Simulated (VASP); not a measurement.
# Sn (I4_1/amd) in VASP: single point with PBE

Aim: the single point of Sn with PBE.

Program: VASP 6.6.1. These are calculated values, not measurements. Logs are shortened: lines on timing, memory, paths and dates and some standing lists are left out, and cuts for length are marked.

## 1. The cell of the first run

Symmetry: I4_1/amd, No. 141, tetragonal system. Conventional cell: a = 5.947 Å, b = 5.947 Å, c = 3.212 Å, α = 90.00°, β = 90.00°, γ = 90.00°. Within 4.1 Å of Sn (site symmetry -4m2) lie 10 Sn at 3.08 to 3.83 Å.

## 2. Single point, PBE

Contents of INCAR:

```
PREC     = Accurate       # precision mode
ENCUT    = 520            # plane-wave cutoff, eV
EDIFF    = 1E-6           # SCF threshold, eV
ISMEAR   = 0              # smearing method
SIGMA    = 0.05           # smearing width, eV
LREAL    = False          # projectors in reciprocal space
LASPH    = True           # aspherical terms in the spheres
NELM     = 80             # most SCF steps
ALGO     = Fast           # electronic algorithm
ISIF     = 2              # what is computed and relaxed
LWAVE    = False          # write WAVECAR
LCHARG   = True           # write CHGCAR
GGA      = PE             # functional
LELF     = True           # ELF
LVHAR    = True         
NBANDS   = 21             # bands
```

Contents of KPOINTS:

```
regular mesh
0
Gamma
  16 16 16
```

Contents of POSCAR:

```
Sn
1.0
   -2.9733211564      2.9733211564      1.6060925131
    2.9733211564     -2.9733211564      1.6060925131
    2.9733211564      2.9733211564     -1.6060925131
Sn
2
Direct
    0.7500000000      0.2500000000      0.5000000000
    0.0000000000      0.0000000000      0.0000000000
```

Potentials or basis: VASP PAW PBE potentials, release 64 (Sn_d).

The run is started by

```console
> cat potpaw_PBE.64/Sn_d/POTCAR > POTCAR
> mpirun -np 1 vasp_std > vasp.out
```

OUTCAR:

```text
PREC = Accurate
   ENCUT = 520
   EDIFF = 1E-6
   ISMEAR = 0
   LREAL = False
   LASPH = True
   NELM = 80
   ISIF = 2
   GGA = PE

 ion  position               nearest neighbor table
   1  0.750  0.250  0.500-   2 3.08   2 3.08   2 3.08   2 3.08
   2  0.000  0.000  0.000-   1 3.08   1 3.08   1 3.08   1 3.08

  LATTYP: Found a body centered tetragonal cell.
 ALAT       =     5.9466423128
 C/A-ratio  =     0.5401678556

  Lattice vectors:

 A1 = (  -2.9733211564,   2.9733211564,   1.6060925131)
 A2 = (   2.9733211564,  -2.9733211564,   1.6060925131)
 A3 = (   2.9733211564,   2.9733211564,  -1.6060925131)

Analysis of symmetry for initial positions (statically):
=====================================================================
 Subroutine PRICEL returns:
 Original cell was already a primitive cell.

 Routine SETGRP: Setting up the symmetry group for a
 body centered tetragonal supercell.

 Subroutine GETGRP returns: Found 16 space group operations
 (whereof  8 operations were pure point group operations)
 out of a pool of 16 trial point group operations.

The static configuration has the point symmetry D_2d.
 The point group associated with its full space group is D_4h.

Analysis of symmetry for dynamics (positions and initial velocities):
=====================================================================
 Subroutine PRICEL returns:
 Original cell was already a primitive cell.

 Routine SETGRP: Setting up the symmetry group for a
 body centered tetragonal supercell.

 Subroutine GETGRP returns: Found 16 space group operations
 (whereof  8 operations were pure point group operations)
 out of a pool of 16 trial point group operations.

The dynamic configuration has the point symmetry D_2d.
 The point group associated with its full space group is D_4h.

 Subroutine INISYM returns: Found 16 space group operations
 (whereof  8 operations are pure point group operations),
 and found     1 'primitive' translations

----------------------------------------------------------------------------------------

                                     Primitive cell

  volume of cell :      56.7955

  direct lattice vectors                    reciprocal lattice vectors
    -2.973321156  2.973321156  1.606092513     0.000000000  0.168162124  0.311314570
     2.973321156 -2.973321156  1.606092513     0.168162124  0.000000000  0.311314570
     2.973321156  2.973321156 -1.606092513     0.168162124  0.168162124  0.000000000

  length of vectors
[... 81 lines left out ...]
   NELM   =     80;   NELMIN=  2; NELMDL= -5     # of ELM steps
   EDIFF  = 0.1E-05   stopping-criterion for ELM
   LREAL  =      F    real-space projection
   EDIFFG = 0.1E-04   stopping-criterion for IOM
   NSW    =      0    number of steps for IOM
   IBRION =     -1    ionic relax: 0-MD 1-quasi-New 2-CG
   NFREE  =      0    steps in history (QN), initial steepest desc. (CG)
   ISIF   =      2    stress and relaxation
   ISYM   =      2    0-nonsym 1-usesym 2-fastsym
   POTIM  = 0.5000    time-step for ionic-motion
   TEBEG  =    0.0;   TEEND  =   0.0 temperature during run
   PSTRESS=    0.0 pullay stress
   NELECT =      28.0000    total number of electrons
   NUPDOWN=      -1.0000    fix difference up-down
   EMIN   =  10.00;   EMAX   =-10.00  energy-range for DOS
   EFERMI =   0.00;   METHOD = LEGACY
   ISMEAR =     0;   SIGMA  =   0.05  broadening in eV -4-tet -1-fermi 0-gaus
   EFERMI_NEDOS =   21; number of points for ismear=-14 and -15
   IALGO  =     68    algorithm
   IMIX   =      4    mixing-type and parameters
     AMIX     =   0.40;   BMIX     =  1.00
     AMIX_MAG =   1.60;   BMIX_MAG =  1.00
  volume/ion in A,a.u.               =      28.40       191.64
  Fermi-wavevector in a.u.,A,eV,Ry     =   1.293271  2.443927 22.756413  1.672549
  Thomas-Fermi vector in A             =   2.424927
   LORBIT       =      0    0 simple, 1 ext, 2 COOP (PROOUT), +10 PAW based schemes
   GGA     = PE    functional components
   LHFCALC =     F    Hartree Fock is set to
   AEXX    =    0.0000 exact exchange contribution
   IVDW    =     0    specifies the selected vdW correction
   LEPSILON=     F    determine dielectric tensor
   LRPA    =     F    only Hartree local field effects (RPA)
 non-spin polarized calculation
 RMM-DIIS sequential band-by-band and
 Gauss-broadening in eV      SIGMA  =   0.05
  energy-cutoff  :      520.00
  volume of cell :       56.80
 maximum number of plane-waves:      1552
 NGX is ok and might be reduce to    36
   NGX = 17   NGY = 17   NGZ = 17

 number of electron      27.9999992 magnetization

 Free energy of the ion-electron system (eV)
  ---------------------------------------------------
  ext. energy  EPLUGINS =         0.00000000
  ---------------------------------------------------
  free energy    TOTEN  =        -7.61427661 eV

  energy without entropy =       -7.61302902  energy(sigma->0) =       -7.61365282

 E-fermi :   7.4406     XC(G=0): -10.0930

 val. band max:        7.4332481379   @ k =  -0.1875   0.5000   0.1250
 cond. band min:       7.4411074763   @ k =  -0.0625   0.4375   0.0625
 fundamental gap:      0.0078593383
 Fermi energy:         7.4405665599

 k-point     1 :       0.0000    0.0000    0.0000
  band No.  band energies     occupation
      1     -14.1666      2.00000
      2     -14.1047      2.00000
      3     -14.0555      2.00000
      4     -14.0553      2.00000
      5     -13.9181      2.00000
      6     -13.9181      2.00000
[... 565 lines left out ...]
     20      17.2083      0.00000
     21      17.6944      0.00000

 [... further k-points ...]

------------------------ aborting loop because EDIFF is reached ----------------------------------------

  FORCE on cell =-STRESS in cart. coord.  units (eV):
  Direction    XX          YY          ZZ          XY          YZ          ZX
  --------------------------------------------------------------------------------------
  -------------------------------------------------------------------------------------
  Total       -0.0110297     -0.0110297     -0.0337241      0.0000000      0.0000000      0.0000000
  in kB       -0.3111444     -0.3111444     -0.9513429      0.0000000      0.0000000      0.0000000
  external PRESSURE =      -0.5245439 kB  Pullay stress =       0.0000000 kB

 VOLUME and BASIS-vectors are now :
 -----------------------------------------------------------------------------
  energy-cutoff  :      520.00
  volume of cell :       56.80
      direct lattice vectors                 reciprocal lattice vectors
    -2.973321156  2.973321156  1.606092513     0.000000000  0.168162124  0.311314570
     2.973321156 -2.973321156  1.606092513     0.168162124  0.000000000  0.311314570
     2.973321156  2.973321156 -1.606092513     0.168162124  0.168162124  0.000000000

 POSITION                                       TOTAL-FORCE (eV/Angst)
 -----------------------------------------------------------------------------------
      0.00000      2.97332      0.80305         0.000000     -0.000000      0.000000
      0.00000      0.00000      0.00000        -0.000000      0.000000     -0.000000
 -----------------------------------------------------------------------------------
    total drift:                               -0.000000      0.000000     -0.000000

  FREE ENERGIE OF THE ION-ELECTRON SYSTEM (eV)
  ---------------------------------------------------
  free  energy   TOTEN  =        -7.6142766129 eV

  energy  without entropy=       -7.6130290246  energy(sigma->0) =       -7.61365282
```

OSZICAR:

```text
N       E                     dE             d eps       ncg     rms          rms(c)
DAV:   1     0.223259667117E+03    0.22326E+03   -0.14449E+04 14854   0.206E+03
DAV:   2     0.156485185646E+02   -0.20761E+03   -0.20342E+03 14748   0.454E+02
DAV:   3    -0.687932241012E+01   -0.22528E+02   -0.22358E+02 17119   0.135E+02
DAV:   4    -0.760130142911E+01   -0.72198E+00   -0.72148E+00 16552   0.268E+01
DAV:   5    -0.763056174031E+01   -0.29260E-01   -0.29260E-01 21024   0.507E+00    0.219E+00
RMM:   6    -0.761670231628E+01    0.13859E-01   -0.27211E-02 17790   0.198E+00    0.127E+00
RMM:   7    -0.761414297385E+01    0.25593E-02   -0.20848E-02 17590   0.165E+00    0.147E-01
RMM:   8    -0.761415234440E+01   -0.93705E-05   -0.28222E-03 19301   0.632E-01    0.536E-02
RMM:   9    -0.761426554425E+01   -0.11320E-03   -0.10087E-03 23235   0.259E-01    0.221E-02
RMM:  10    -0.761427415247E+01   -0.86082E-05   -0.88001E-05 21281   0.950E-02    0.596E-03
RMM:  11    -0.761427675312E+01   -0.26007E-05   -0.35404E-05 22609   0.488E-02    0.498E-03
RMM:  12    -0.761427661286E+01    0.14026E-06   -0.38043E-06 13597   0.189E-02
   1 F= -.76142766E+01 E0= -.76136528E+01  d E =-.124759E-02
```

It took 2.8 min on 1 thread of Intel Xeon 6975P-C (Granite Rapids), shared host; peak memory 0.45 GiB.

What came out:

- Free energy: -7.6143 eV
- Pressure: -0.1 GPa
- Band gap on the k mesh: zero (bands 14 and 15 overlap by 4.01 eV)

Caveat: spin-orbit coupling is left out, which moves the levels of the heavy elements.
